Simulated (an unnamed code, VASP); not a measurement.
# One calculation of ZrC, two programs

```
Zr C
1.0
     0.00000    2.35457    2.35457
     2.35457    0.00000    2.35457
     2.35457    2.35457    0.00000
Zr C
1 1
Cartesian
  2.3546 2.3546 2.3546
  0.0000 0.0000 0.0000
```

Alike in both runs: functional PBE; k mesh 16 × 16 × 16; occupations gaussian, width 0.1 eV; no spin polarisation.

The unnamed code relaxed the structure, and its values are those at the end. VASP's run is a single point on that final structure, the one shown.

|  | VASP | unnamed code |
| --- | --- | --- |
| version | VASP 6.6.1 | unnamed code |
| potentials or method | VASP PAW PBE potentials, release 64 (Zr_sv, C) | scalar-relativistic, plane waves, PAW |
| plane-wave cutoff (eV) | 600 | 420 |
| valence electrons in the cell | 16 | 16 |

VASP gave:

| Item | Value |
| --- | --- |
| gap on the k mesh at the Fermi level (eV) | none |
| pressure (GPa) | 0.1 |

Question: Which values does the unnamed code return?

Answer: gap on the k mesh at the Fermi level (eV): none; pressure (GPa): 0.0.

A gap of «none» marks a metal or a gap that the smearing closes. The functional is the same, so the differences come from potentials, cutoffs and numerics.

Time and hardware:

- unnamed code: 3.9 s of wall time on 2 threads of an Intel Xeon 6975P-C (Granite Rapids), started by `dft run input.yaml --threads 2 --pin off --max-ram 5120MiB --backend cpu --events-out ev --progress --plain --runs-dir out`.

Each time is that of a single run on a host shared with other jobs, which can slow it. The unnamed code's time covers its whole relaxation, of 4 steps. The unnamed code was a development build.
